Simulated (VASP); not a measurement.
# Li (I4/mmm) in VASP: notebook

Li is run at these levels: PBEsol; tasks: single point.

Program: VASP 6.6.1. These are calculated values, not measurements. Logs are shortened: lines on timing, memory, paths and dates and some standing lists are left out, and cuts for length are marked.

### 1 The cell of the first run

Symmetry: I4/mmm, No. 139, tetragonal system. Conventional cell: a = 3.208 Å, b = 3.208 Å, c = 4.272 Å, α = 90.00°, β = 90.00°, γ = 90.00°. Li (site symmetry 4/mmm) has 12 Li at 3.12 to 3.21 Å within 4.1 Å.

### 2 Single point, PBEsol (strain +0.030 along x and y, -0.030 along z)

File INCAR:

```
SYSTEM = Li
PREC     = Accurate       ! precision mode
ENCUT    = 520            ! plane-wave cutoff, eV
EDIFF    = 1E-6           ! SCF threshold, eV
ISMEAR   = 0              ! smearing method
SIGMA    = 0.15           ! smearing width, eV
LREAL    = .False.        ! projectors in reciprocal space
LASPH    = .True.         ! aspherical terms in the spheres
NELM     = 80             ! most SCF steps
ALGO     = Normal         ! electronic algorithm
ISIF     = 2              ! what is computed and relaxed
LWAVE    = .False.        ! write WAVECAR
LCHARG   = .False.        ! write CHGCAR
GGA      = PS             ! functional
NBANDS   = 8              ! bands
```

File KPOINTS:

```
Automatic mesh
0
Gamma
  18 18 18
  0 0 0
```

File POSCAR:

```
Li
1.0
    0.0000000000      2.2680600000      2.1359400000
    2.2680600000      0.0000000000      2.1359400000
    2.2680600000      2.2680600000      0.0000000000
Li
1
Direct
    0.0000000000      0.0000000000      0.0000000000
```

Potentials or basis: VASP PAW PBE potentials, release 64 (Li_sv).

Started as:

```
$ cat potpaw_PBE.64/Li_sv/POTCAR > POTCAR
$ mpirun -np 1 vasp_std > vasp.out
```

OUTCAR:

```text
SYSTEM = Li
   PREC = Accurate
   ENCUT = 520
   EDIFF = 1E-6
   ISMEAR = 0
   LREAL = .False.
   LASPH = .True.
   NELM = 80
   ISIF = 2
   GGA = PS

 ion  position               nearest neighbor table
   1  0.000  0.000  0.000-

  LATTYP: Found a body centered tetragonal cell.
 ALAT       =     3.2075212123
 C/A-ratio  =     1.3318321898

  Lattice vectors:

 A1 = (   0.0000000000,  -2.2680600000,  -2.1359400000)
 A2 = (   0.0000000000,   2.2680600000,  -2.1359400000)
 A3 = (   2.2680600000,   0.0000000000,   2.1359400000)

Analysis of symmetry for initial positions (statically):
=====================================================================
 Subroutine PRICEL returns:
 Original cell was already a primitive cell.

 Routine SETGRP: Setting up the symmetry group for a
 body centered tetragonal supercell.

 Subroutine GETGRP returns: Found 16 space group operations
 (whereof 16 operations were pure point group operations)
 out of a pool of 16 trial point group operations.

The static configuration has the point symmetry D_4h.

Analysis of symmetry for dynamics (positions and initial velocities):
=====================================================================
 Subroutine PRICEL returns:
 Original cell was already a primitive cell.

 Routine SETGRP: Setting up the symmetry group for a
 body centered tetragonal supercell.

 Subroutine GETGRP returns: Found 16 space group operations
 (whereof 16 operations were pure point group operations)
 out of a pool of 16 trial point group operations.

The dynamic configuration has the point symmetry D_4h.

 Subroutine INISYM returns: Found 16 space group operations
 (whereof 16 operations are pure point group operations),
 and found     1 'primitive' translations

----------------------------------------------------------------------------------------

                                     Primitive cell

  volume of cell :      21.9750

  direct lattice vectors                    reciprocal lattice vectors
     0.000000000  2.268060000  2.135940000    -0.220452722  0.220452722  0.234088973
     2.268060000  0.000000000  2.135940000     0.220452722 -0.220452722  0.234088973
     2.268060000  2.268060000  0.000000000     0.220452722  0.220452722 -0.234088973

  length of vectors
     3.115499293  3.115499293  3.207521212     0.389867224  0.389867224  0.389867224

  position of ions in fractional coordinates (direct lattice)
     0.000000000  0.000000000  0.000000000

  ion indices of the primitive-cell ions
   primitive index   ion index
                 1           1

----------------------------------------------------------------------------------------

 KPOINTS: Automatic mesh

Automatic generation of k-mesh.
 Grid dimensions read from file:
 generate k-points for:   18   18   18

 Generating k-lattice:

  Cartesian coordinates                     Fractional coordinates (reciprocal lattice)
    -0.012247373  0.012247373  0.013004943     0.055555556  0.000000000  0.000000000
     0.012247373 -0.012247373  0.013004943     0.000000000  0.055555556  0.000000000
     0.012247373  0.012247373 -0.013004943     0.000000000  0.000000000  0.055555556

  Length of vectors
     0.021659290  0.021659290  0.021659290

  Shift w.r.t. Gamma in fractional coordinates (k-lattice)
     0.000000000  0.000000000  0.000000000

 Subroutine IBZKPT returns following result:
 ===========================================

 Found    480 irreducible k-points:

 Following reciprocal coordinates:
            Coordinates               Weight
  0.000000  0.000000  0.000000      1.000000
  0.055556 -0.000000  0.000000      8.000000
  0.111111 -0.000000  0.000000      8.000000
  0.166667  0.000000  0.000000      8.000000
  0.222222 -0.000000  0.000000      8.000000
  0.277778  0.000000  0.000000      8.000000
[... 16 lines left out ...]
 -0.277778  0.055556  0.000000      8.000000
 -0.222222  0.055556  0.000000      8.000000
 [... further k-points ...]
   k-points           NKPTS =    480   k-points in BZ     NKDIM =    480   number of bands    NBANDS=      8
   number of dos      NEDOS =    301   number of ions     NIONS =      1
   total plane-waves  NPLWV =  13824
   dimension x,y,z NGX =    24 NGY =   24 NGZ =   24
   dimension x,y,z NGXF=    48 NGYF=   48 NGZF=   48
   ions per type =               1
   NGX,Y,Z   is equivalent  to a cutoff of  12.81, 12.81, 12.44 a.u.
   NGXF,Y,Z  is equivalent  to a cutoff of  25.61, 25.61, 24.88 a.u.
 SYSTEM =  Li
   PREC   = accura    normal or accurate (medium, high low for compatibility)
   ISTART =      0    job   : 0-new  1-cont  2-samecut
   ICHARG =      2    charge: 1-file 2-atom 10-const
   ISPIN  =      1    spin polarized calculation?
   LNONCOLLINEAR =      F non collinear calculations
   LSORBIT =      F    spin-orbit coupling
   LASPH  =      T    aspherical Exc in radial PAW
   ENCUT  =  520.0 eV  38.22 Ry    6.18 a.u.   5.79  5.79  5.96*2*pi/ulx,y,z
   NELM   =     80;   NELMIN=  2; NELMDL= -5     # of ELM steps
   EDIFF  = 0.1E-05   stopping-criterion for ELM
   LREAL  =      F    real-space projection
   EDIFFG = 0.1E-04   stopping-criterion for IOM
   NSW    =      0    number of steps for IOM
   IBRION =     -1    ionic relax: 0-MD 1-quasi-New 2-CG
   NFREE  =      0    steps in history (QN), initial steepest desc. (CG)
   ISIF   =      2    stress and relaxation
   ISYM   =      2    0-nonsym 1-usesym 2-fastsym
   POTIM  = 0.5000    time-step for ionic-motion
   TEBEG  =    0.0;   TEEND  =   0.0 temperature during run
   PSTRESS=    0.0 pullay stress
   NELECT =       3.0000    total number of electrons
   NUPDOWN=      -1.0000    fix difference up-down
   EMIN   =  10.00;   EMAX   =-10.00  energy-range for DOS
   EFERMI =   0.00;   METHOD = LEGACY
   ISMEAR =     0;   SIGMA  =   0.15  broadening in eV -4-tet -1-fermi 0-gaus
   EFERMI_NEDOS =   21; number of points for ismear=-14 and -15
   IALGO  =     38    algorithm
   IMIX   =      4    mixing-type and parameters
     AMIX     =   0.40;   BMIX     =  1.00
     AMIX_MAG =   1.60;   BMIX_MAG =  1.00
  volume/ion in A,a.u.               =      21.97       148.29
  Fermi-wavevector in a.u.,A,eV,Ry     =   0.842958  1.592959  9.668000  0.710578
  Thomas-Fermi vector in A             =   1.957748
   LORBIT       =      0    0 simple, 1 ext, 2 COOP (PROOUT), +10 PAW based schemes
   GGA     = PS    functional components
   LHFCALC =     F    Hartree Fock is set to
   AEXX    =    0.0000 exact exchange contribution
   IVDW    =     0    specifies the selected vdW correction
   LEPSILON=     F    determine dielectric tensor
   LRPA    =     F    only Hartree local field effects (RPA)
 non-spin polarized calculation
 Gauss-broadening in eV      SIGMA  =   0.15
  energy-cutoff  :      520.00
  volume of cell :       21.97
 maximum number of plane-waves:       604
   NGX = 11   NGY = 11   NGZ = 11

 number of electron       3.0000007 magnetization

 Free energy of the ion-electron system (eV)
  ---------------------------------------------------
  ext. energy  EPLUGINS =         0.00000000
  ---------------------------------------------------
  free energy    TOTEN  =        -1.96505055 eV

  energy without entropy =       -1.95973134  energy(sigma->0) =       -1.96239095

 E-fermi :   0.4152     XC(G=0):  -6.8236

 val. band max:        0.3871288758   @ k =   0.5000   0.3333   0.1667
 cond. band min:       0.4153568067   @ k =   0.5000   0.1667   0.0556
 fundamental gap:      0.0282279310
 Fermi energy:         0.4152072563

 k-point     1 :       0.0000    0.0000    0.0000
  band No.  band energies     occupation
      1     -45.6426      2.00000
      2      -3.0381      2.00000
      3      13.9472      0.00000
      4      14.0344      0.00000
      5      14.0345      0.00000
      6      17.6844      0.00000
      7      17.6844      0.00000
      8      17.8784      0.00000

 k-point     2 :       0.0556   -0.0000    0.0000
  band No.  band energies     occupation
      1     -45.6422      2.00000
      2      -2.9844      2.00000
      3      13.4166      0.00000
      4      13.8810      0.00000
      5      13.8870      0.00000
      6      17.1540      0.00000
      7      17.9113      0.00000
      8      18.0040      0.00000

 k-point     3 :       0.1111   -0.0000    0.0000
  band No.  band energies     occupation
      1     -45.6410      2.00000
      2      -2.8237      2.00000
      3      12.0329      0.00000
      4      13.5225      0.00000
      5      13.6547      0.00000
      6      16.9616      0.00000
      7      18.3847      0.00000
      8      18.5026      0.00000

 k-point     4 :       0.1667    0.0000    0.0000
  band No.  band energies     occupation
      1     -45.6392      2.00000
      2      -2.5558      2.00000
      3      10.3982      0.00000
      4      13.1119      0.00000
      5      13.3857      0.00000
      6      17.1069      0.00000
      7      18.4413      0.00000
      8      18.8332      0.00000

 k-point     5 :       0.2222   -0.0000    0.0000
  band No.  band energies     occupation
      1     -45.6369      2.00000
      2      -2.1818      2.00000
      3       8.7617      0.00000
      4      12.7333      0.00000
      5      13.1426      0.00000
      6      17.3694      0.00000
      7      17.8259      0.00000
      8      18.3747      0.00000
[... 177 lines left out ...]
 k-point    22 :      -0.3333    0.0556    0.0000
  band No.  band energies     occupation
      1     -45.6315      2.00000
      2      -0.9071      2.00000
      3       5.4438      0.00000
      4      12.1944      0.00000
      5      12.3851      0.00000
      6      15.7660      0.00000
      7      16.1705      0.00000
      8      18.6830      0.00000

 k-point    23 :      -0.2778    0.0556    0.0000
  band No.  band energies     occupation
      1     -45.6337      2.00000
      2      -1.5029      2.00000
      3       6.8240      0.00000
      4      12.1998      0.00000
      5      12.7553      0.00000
      6      16.2864      0.00000
      7      16.6081      0.00000
      8      18.3331      0.00000

 k-point    24 :      -0.2222    0.0556    0.0000
  band No.  band energies     occupation
      1     -45.6360      2.00000
      2      -2.0084      2.00000
      3       8.3366      0.00000
      4      12.2996      0.00000
      5      13.1530      0.00000
      6      16.8803      0.00000
      7      17.2216      0.00000
      8      17.9504      0.00000

 [... further k-points ...]
[... 5 lines left out ...]
  --------------------------------------------------------------------------------------
  -------------------------------------------------------------------------------------
  Total       -0.1571702     -0.1571702     -0.1333264      0.0000000      0.0000000      0.0000000
  in kB      -11.4591539    -11.4591539     -9.7207255      0.0000000      0.0000000      0.0000000
  external PRESSURE =     -10.8796778 kB  Pullay stress =       0.0000000 kB

 VOLUME and BASIS-vectors are now :
 -----------------------------------------------------------------------------
  energy-cutoff  :      520.00
  volume of cell :       21.97
      direct lattice vectors                 reciprocal lattice vectors
     0.000000000  2.268060000  2.135940000    -0.220452722  0.220452722  0.234088973
     2.268060000  0.000000000  2.135940000     0.220452722 -0.220452722  0.234088973
     2.268060000  2.268060000  0.000000000     0.220452722  0.220452722 -0.234088973

 POSITION                                       TOTAL-FORCE (eV/Angst)
 -----------------------------------------------------------------------------------
      0.00000      0.00000      0.00000         0.000000      0.000000      0.000000
 -----------------------------------------------------------------------------------
    total drift:                               -0.000000      0.000000     -0.000000

  FREE ENERGIE OF THE ION-ELECTRON SYSTEM (eV)
  ---------------------------------------------------
  free  energy   TOTEN  =        -1.9650505523 eV

  energy  without entropy=       -1.9597313421  energy(sigma->0) =       -1.96239095
```

Wall time 26 s (1 thread of Intel Xeon 8481C, shared host); peak memory 0.18 GiB.

Results:

- Free energy: -1.9651 eV
- Band gap on the k mesh: zero (an odd number of electrons rules out a gap without spin polarisation)

Levels at points of the mesh, in eV from the Fermi level:
| k point | band 1 | band 2 | band 3 | band 4 | band 5 |
| --- | --- | --- | --- | --- | --- |
| (0.00, 0.00, 0.00) | -46.06 | -3.45 | 13.53 | 13.62 | 13.62 |
| (0.50, 0.00, 0.00) | -46.04 | 0.02 | 2.69 | 11.49 | 12.29 |
| (0.50, 0.50, 0.00) | -46.04 | 1.98 | 4.95 | 7.47 | 7.47 |
| (0.50, 0.00, 0.50) | -46.04 | 1.23 | 4.17 | 8.16 | 8.43 |

Caveat: the cell differs from its parent crystal (strain +0.030 along x and y, -0.030 along z); the cutoff is under 1.25 times the usual one of these potentials, so pressure, stress and relaxed cells hold a basis-set (Pulay) error; the PAW data sets were made with another functional, which shifts forces and pressure a little.

### 3 Single point, PBEsol (strain +0.030 along x and y, -0.015 along z)

File INCAR:

```
ALGO = Fast
EDIFF = 1E-6
ENCUT = 520
GGA = PS
ISIF = 2
ISMEAR = 0
LASPH = T
LCHARG = T
LELF = T
LREAL = F
LVHAR = T
LWAVE = F
NBANDS = 8
NELM = 100
PREC = Accurate
SIGMA = 0.15
```

File KPOINTS:

```
k-points
0
Gamma
  18 18 18
```

File POSCAR:

```
Li
1.0
    0.0000000000      2.2680600000      2.1689700000
    2.2680600000      0.0000000000      2.1689700000
    2.2680600000      2.2680600000      0.0000000000
Li
1
Direct
    0.0000000000      0.0000000000      0.0000000000
```

Potentials or basis: VASP PAW PBE potentials, release 64 (Li_sv).

Started as:

```
$ cat potpaw_PBE.64/Li_sv/POTCAR > POTCAR
$ mpirun -np 1 vasp_std > vasp.out
```

Wall time 46 s (1 thread of Intel Xeon 8481C, shared host); peak memory 0.18 GiB.

Results (log left out):

* Free energy: -1.9631 eV
* Band gap on the k mesh: zero (an odd number of electrons rules out a gap without spin polarisation)

Levels at points of the mesh, in eV from the Fermi level:
| k point | band 1 | band 2 | band 3 | band 4 | band 5 | band 6 |
| --- | --- | --- | --- | --- | --- | --- |
| (0.00, 0.00, 0.00) | -46.10 | -3.43 | 13.40 | 13.46 | 13.46 | 17.10 |
| (0.50, 0.00, 0.00) | -46.08 | 0.02 | 2.63 | 11.48 | 12.10 | 15.15 |
| (0.50, 0.50, 0.00) | -46.08 | 1.83 | 4.76 | 7.52 | 7.52 | 9.62 |
| (0.50, 0.00, 0.50) | -46.08 | 1.28 | 4.18 | 8.03 | 8.23 | 10.22 |

Caveat: the cell differs from its parent crystal (strain +0.030 along x and y, -0.015 along z); the cutoff is under 1.25 times the usual one of these potentials, so pressure, stress and relaxed cells hold a basis-set (Pulay) error; the PAW data sets were made with another functional, which shifts forces and pressure a little.

The gap in the log of VASP goes by the Fermi energy; the results here count the filled bands.